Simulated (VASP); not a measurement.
# WS2 (P2_1/m) in VASP: a series of runs, part 2 of 2

VASP 6.6.1. Earlier steps stand in the parts before.

**3. Single point, PBE**

INCAR reads:

```
SYSTEM = WS2
PREC = Accurate
ENCUT = 520
EDIFF = 1E-7
ISMEAR = 0
SIGMA = 0.05
LREAL = .False.
LASPH = .True.
NELM = 60
ALGO = Normal
ISIF = 2
LWAVE = .False.
LCHARG = .True.
GGA = PE
LELF = .True.
LVHAR = .True.
NBANDS = 35
```

KPOINTS reads:

```
Automatic mesh
0
Gamma
  12 12 2
  0 0 0
```

POSCAR reads:

```
WS2
1.0
    3.1877810946      0.0000000000      0.0000000000
   -1.5938905473      2.7606994096      0.0000000000
    0.0000000000      0.0000000000     14.7749679767
W S
2 4
Direct
    0.4274426812      0.6666666667      0.2500000000
    0.5725573188      0.3333333333      0.7500000000
    0.2392337380      0.6666666667      0.6436696682
    0.7607662620      0.3333333333      0.1436696682
    0.2392337380      0.6666666667      0.8563303318
    0.7607662620      0.3333333333      0.3563303318
```

Potentials or basis: VASP PAW PBE potentials, release 64 (W_sv, S).

On the command line:

```
> cat potpaw_PBE.64/W_sv/POTCAR potpaw_PBE.64/S/POTCAR > POTCAR
> mpirun -np 1 vasp_std > vasp.out
```

OUTCAR:

```text
SYSTEM = WS2
   PREC = Accurate
   ENCUT = 520
   EDIFF = 1E-7
   ISMEAR = 0
   LREAL = .False.
   LASPH = .True.
   NELM = 60
   ISIF = 2
   GGA = PE

 ion  position               nearest neighbor table
   1  0.427  0.667  0.250-   4 2.42   6 2.42   4 2.42   6 2.42   4 2.42   6 2.42
   2  0.573  0.333  0.750-   3 2.42   5 2.42   3 2.42   5 2.42   3 2.42   5 2.42
   3  0.239  0.667  0.644-   2 2.42   2 2.42   2 2.42
   4  0.761  0.333  0.144-   1 2.42   1 2.42   1 2.42
   5  0.239  0.667  0.856-   2 2.42   2 2.42   2 2.42
   6  0.761  0.333  0.356-   1 2.42   1 2.42   1 2.42

  LATTYP: Found a hexagonal cell.
 ALAT       =     3.1877810946
 C/A-ratio  =     4.6348753375

  Lattice vectors:

 A1 = (   3.1877810946,   0.0000000000,   0.0000000000)
 A2 = (  -1.5938905473,   2.7606994096,   0.0000000000)
 A3 = (   0.0000000000,   0.0000000000,  14.7749679767)

Analysis of symmetry for initial positions (statically):
=====================================================================
 Subroutine PRICEL returns:
 Original cell was already a primitive cell.

 Routine SETGRP: Setting up the symmetry group for a
 hexagonal supercell.

 Subroutine GETGRP returns: Found  4 space group operations
 (whereof  2 operations were pure point group operations)
 out of a pool of 24 trial point group operations.

The static configuration has the point symmetry S_2 .
 The point group associated with its full space group is C_2h.

Analysis of symmetry for dynamics (positions and initial velocities):
=====================================================================
 Subroutine PRICEL returns:
 Original cell was already a primitive cell.

 Routine SETGRP: Setting up the symmetry group for a
 hexagonal supercell.

 Subroutine GETGRP returns: Found  4 space group operations
 (whereof  2 operations were pure point group operations)
 out of a pool of 24 trial point group operations.

The dynamic configuration has the point symmetry S_2 .
 The point group associated with its full space group is C_2h.

 Subroutine INISYM returns: Found  4 space group operations
 (whereof  2 operations are pure point group operations),
 and found     1 'primitive' translations

----------------------------------------------------------------------------------------

                                     Primitive cell

  volume of cell :     130.0272

  direct lattice vectors                    reciprocal lattice vectors
     3.187781095  0.000000000  0.000000000     0.313697826  0.181113524  0.000000000
    -1.593890547  2.760699410  0.000000000     0.000000000  0.362227049  0.000000000
     0.000000000  0.000000000 14.774967977     0.000000000  0.000000000  0.067682042

  length of vectors
     3.187781095  3.187781095 14.774967977     0.362227049  0.362227049  0.067682042

  position of ions in fractional coordinates (direct lattice)
     0.427442681  0.666666667  0.250000000
     0.572557319  0.333333333  0.750000000
     0.239233738  0.666666667  0.643669668
     0.760766262  0.333333333  0.143669668
     0.239233738  0.666666667  0.856330332
     0.760766262  0.333333333  0.356330332

  ion indices of the primitive-cell ions
   primitive index   ion index
                 1           1
[... 33 lines left out ...]
            Coordinates               Weight
  0.000000  0.000000  0.000000      1.000000
  0.083333  0.000000  0.000000      2.000000
  0.000000  0.083333  0.000000      2.000000
 -0.083333  0.083333  0.000000      2.000000
  0.166667  0.000000  0.000000      2.000000
  0.000000  0.166667  0.000000      2.000000
[... 16 lines left out ...]
  0.166667  0.083333  0.000000      2.000000
 -0.083333  0.250000  0.000000      2.000000
 [... further k-points ...]
   k-points           NKPTS =    148   k-points in BZ     NKDIM =    148   number of bands    NBANDS=     35
   number of dos      NEDOS =    301   number of ions     NIONS =      6
   total plane-waves  NPLWV =  64512
   dimension x,y,z NGX =    24 NGY =   24 NGZ =  112
   dimension x,y,z NGXF=    48 NGYF=   48 NGZF=  224
   ions per type =               2   4
   NGX,Y,Z   is equivalent  to a cutoff of  12.52, 12.52, 12.60 a.u.
   NGXF,Y,Z  is equivalent  to a cutoff of  25.03, 25.03, 25.20 a.u.
 SYSTEM =  WS2
   PREC   = accura    normal or accurate (medium, high low for compatibility)
   ISTART =      0    job   : 0-new  1-cont  2-samecut
   ICHARG =      2    charge: 1-file 2-atom 10-const
   ISPIN  =      1    spin polarized calculation?
   LNONCOLLINEAR =      F non collinear calculations
   LSORBIT =      F    spin-orbit coupling
   LASPH  =      T    aspherical Exc in radial PAW
   ENCUT  =  520.0 eV  38.22 Ry    6.18 a.u.   5.93  5.93 27.47*2*pi/ulx,y,z
   NELM   =     60;   NELMIN=  2; NELMDL= -5     # of ELM steps
   EDIFF  = 0.1E-06   stopping-criterion for ELM
   LREAL  =      F    real-space projection
   EDIFFG = 0.1E-05   stopping-criterion for IOM
   NSW    =      0    number of steps for IOM
   IBRION =     -1    ionic relax: 0-MD 1-quasi-New 2-CG
   NFREE  =      0    steps in history (QN), initial steepest desc. (CG)
   ISIF   =      2    stress and relaxation
   ISYM   =      2    0-nonsym 1-usesym 2-fastsym
   POTIM  = 0.5000    time-step for ionic-motion
   TEBEG  =    0.0;   TEEND  =   0.0 temperature during run
   PSTRESS=    0.0 pullay stress
   NELECT =      52.0000    total number of electrons
   NUPDOWN=      -1.0000    fix difference up-down
   EMIN   =  10.00;   EMAX   =-10.00  energy-range for DOS
   EFERMI =   0.00;   METHOD = LEGACY
   ISMEAR =     0;   SIGMA  =   0.05  broadening in eV -4-tet -1-fermi 0-gaus
   EFERMI_NEDOS =   21; number of points for ismear=-14 and -15
   IALGO  =     38    algorithm
   IMIX   =      4    mixing-type and parameters
     AMIX     =   0.40;   BMIX     =  1.00
     AMIX_MAG =   1.60;   BMIX_MAG =  1.00
  volume/ion in A,a.u.               =      21.67       146.24
  Fermi-wavevector in a.u.,A,eV,Ry     =   1.206140  2.279275 19.793413  1.454775
  Thomas-Fermi vector in A             =   2.341816
   LORBIT       =      0    0 simple, 1 ext, 2 COOP (PROOUT), +10 PAW based schemes
   GGA     = PE    functional components
   LHFCALC =     F    Hartree Fock is set to
   AEXX    =    0.0000 exact exchange contribution
   IVDW    =     0    specifies the selected vdW correction
   LEPSILON=     F    determine dielectric tensor
   LRPA    =     F    only Hartree local field effects (RPA)
 non-spin polarized calculation
 Gauss-broadening in eV      SIGMA  =   0.05
  energy-cutoff  :      520.00
  volume of cell :      130.03
 maximum number of plane-waves:      3524
   NGX = 11   NGY = 11   NGZ = 55

 number of electron      51.9999999 magnetization

 Free energy of the ion-electron system (eV)
  ---------------------------------------------------
  ext. energy  EPLUGINS =         0.00000000
  ---------------------------------------------------
  free energy    TOTEN  =       -47.36299677 eV

  energy without entropy =      -47.36299677  energy(sigma->0) =      -47.36299677

 E-fermi :   5.1186     XC(G=0):  -9.5391

 val. band max:        4.7590775551   @ k =   0.0000   0.0000   0.0000
 cond. band min:       6.3880562346   @ k =   0.3333   0.3333   0.0000
 fundamental gap:      1.6289786795
 Fermi energy:         5.1186094498

 k-point     1 :       0.0000    0.0000    0.0000
  band No.  band energies     occupation
      1     -69.4661      2.00000
      2     -69.4660      2.00000
      3     -33.6942      2.00000
      4     -33.6942      2.00000
      5     -33.5502      2.00000
      6     -33.5502      2.00000
[... 901 lines left out ...]
     34       8.6338      0.00000
     35      11.3637      0.00000

 [... further k-points ...]

------------------------ aborting loop because EDIFF is reached ----------------------------------------

  FORCE on cell =-STRESS in cart. coord.  units (eV):
  Direction    XX          YY          ZZ          XY          YZ          ZX
  --------------------------------------------------------------------------------------
  -------------------------------------------------------------------------------------
  Total       -0.0276986     -0.0244063     -0.0054219      0.0004984      0.0000000      0.0000000
  in kB       -0.3412979     -0.3007317     -0.0668077      0.0061413      0.0000000      0.0000000
  external PRESSURE =      -0.2362791 kB  Pullay stress =       0.0000000 kB

 VOLUME and BASIS-vectors are now :
 -----------------------------------------------------------------------------
  energy-cutoff  :      520.00
  volume of cell :      130.03
      direct lattice vectors                 reciprocal lattice vectors
     3.187781095  0.000000000  0.000000000     0.313697826  0.181113524  0.000000000
    -1.593890547  2.760699410  0.000000000     0.000000000  0.362227049  0.000000000
     0.000000000  0.000000000 14.774967977     0.000000000  0.000000000  0.067682042

 POSITION                                       TOTAL-FORCE (eV/Angst)
 -----------------------------------------------------------------------------------
      0.30000      1.84047      3.69374        -0.002115     -0.000492     -0.000000
      1.29389      0.92023     11.08123         0.002115      0.000492      0.000000
     -0.29997      1.84047      9.51020         0.000213      0.000192     -0.002889
      1.89386      0.92023      2.12271        -0.000213     -0.000192     -0.002889
     -0.29997      1.84047     12.65225         0.000213      0.000192      0.002889
      1.89386      0.92023      5.26477        -0.000213     -0.000192      0.002889
 -----------------------------------------------------------------------------------
    total drift:                               -0.000000      0.000000      0.000000

  FREE ENERGIE OF THE ION-ELECTRON SYSTEM (eV)
  ---------------------------------------------------
  free  energy   TOTEN  =       -47.3629967688 eV

  energy  without entropy=      -47.3629967688  energy(sigma->0) =      -47.36299677
```

It took 7.8 min on 1 thread of Intel Xeon 6975P-C (Granite Rapids), shared host; peak memory 0.62 GiB.

What came out:

```yaml
Free_energy: -47.3630 eV
Pressure: 0.0 GPa
Band_gap_on_the_k_mesh: 1.63 eV (least direct gap 1.80 eV)
```

Forces on the atoms (eV/Å):
```
W   -0.002  0.000  0.000
W    0.002  0.000  0.000
S    0.000  0.000 -0.003
S    0.000  0.000 -0.003
S    0.000  0.000  0.003
S    0.000  0.000  0.003
```

Caveat: spin-orbit coupling is left out, which moves the levels of the heavy elements; this functional lacks dispersion, which binds layers or chains, so the pressure and a relaxed spacing across them are unreliable. A k mesh can miss the band edges.

**4. Single point, PBE**

INCAR reads:

```
  ALGO = Normal
  EDIFF = 1E-6
  ENCUT = 520
  GGA = PE
  ISIF = 2
  ISMEAR = 0
  LASPH = True
  LCHARG = True
  LELF = True
  LREAL = False
  LVHAR = True
  LWAVE = False
  NBANDS = 35
  NELM = 80
  PREC = Accurate
  SIGMA = 0.05
```

KPOINTS reads:

```
k-points
0
Gamma
  12 12 2
```

POSCAR reads:

```
WS2
1.0
    3.1877810946      0.0000000000      0.0000000000
   -1.5938905473      2.7606994096      0.0000000000
    0.0000000000      0.0000000000     14.7749679767
W S
2 4
Direct
    0.2705937681      0.6666666667      0.2500000000
    0.7294062319      0.3333333333      0.7500000000
    0.3960663969      0.6666666667      0.6436696682
    0.6039336031      0.3333333333      0.1436696682
    0.3960663969      0.6666666667      0.8563303318
    0.6039336031      0.3333333333      0.3563303318
```

On the command line:

```
> cat potpaw_PBE.64/W_sv/POTCAR potpaw_PBE.64/S/POTCAR > POTCAR
> mpirun -np 1 vasp_std > vasp.out
```

It took 5.7 min on 1 thread of Intel Xeon 6975P-C (Granite Rapids), shared host; peak memory 0.61 GiB.

The run converged. Its results:

```yaml
Free_energy: -47.3635 eV
Pressure: 0.0 GPa
Band_gap_on_the_k_mesh: 1.63 eV (least direct gap 1.80 eV)
```

Forces on the atoms (eV/Å):
```
W    0.002  0.000  0.000
W   -0.002  0.000  0.000
S    0.000  0.000 -0.003
S    0.000  0.000 -0.003
S    0.000  0.000  0.003
S    0.000  0.000  0.003
```

Levels at points of the mesh, in eV from the valence-band top:
```
           k point  band 24  band 25  band 26  band 27  band 28  band 29
(0.00, 0.00, 0.00)    -1.80    -0.43     0.00     2.68     2.69     2.69
(0.50, 0.00, 0.00)    -1.45    -1.12    -1.09     2.65     2.65     3.06
(0.00, 0.50, 0.00)    -1.46    -1.11    -1.10     2.65     2.65     3.07
(0.50, 0.50, 0.00)    -1.45    -1.14    -1.08     2.65     2.65     3.08
(0.00, 0.00, 0.50)    -1.80    -0.18    -0.18     2.69     2.69     2.69
(0.50, 0.00, 0.50)    -1.46    -1.11    -1.11     2.65     2.65     3.10
(0.00, 0.50, 0.50)    -1.46    -1.11    -1.11     2.65     2.65     3.10
(0.50, 0.50, 0.50)    -1.46    -1.11    -1.11     2.65     2.65     3.10
```

Caveat: spin-orbit coupling is left out, which moves the levels of the heavy elements; this functional lacks dispersion, which binds layers or chains, so the pressure and a relaxed spacing across them are unreliable. A k mesh can miss the band edges.

**5. Summary**

| cell | gap on the mesh (eV) | pressure (GPa) |
| --- | --- | --- |
| as given, atomic positions A | 1.63 | 0.0 |
| as given, atomic positions B | 1.63 | 0.0 |
| as given, atomic positions C | 1.63 | 0.0 |

Alike in all rows: task single point; level PBE; potentials or basis VASP PAW PBE potentials, release 64 (W_sv, S); no spin polarisation; k mesh 12 × 12 × 2; cutoff (eV) 520; smearing gaussian 0.05 eV.

Caveats: spin-orbit coupling is left out, which moves the levels of the heavy elements; this functional lacks dispersion, which binds layers or chains, so the pressure and a relaxed spacing across them are unreliable.

Total energies depend on the potentials used, so only differences within one code and one set of settings carry meaning.
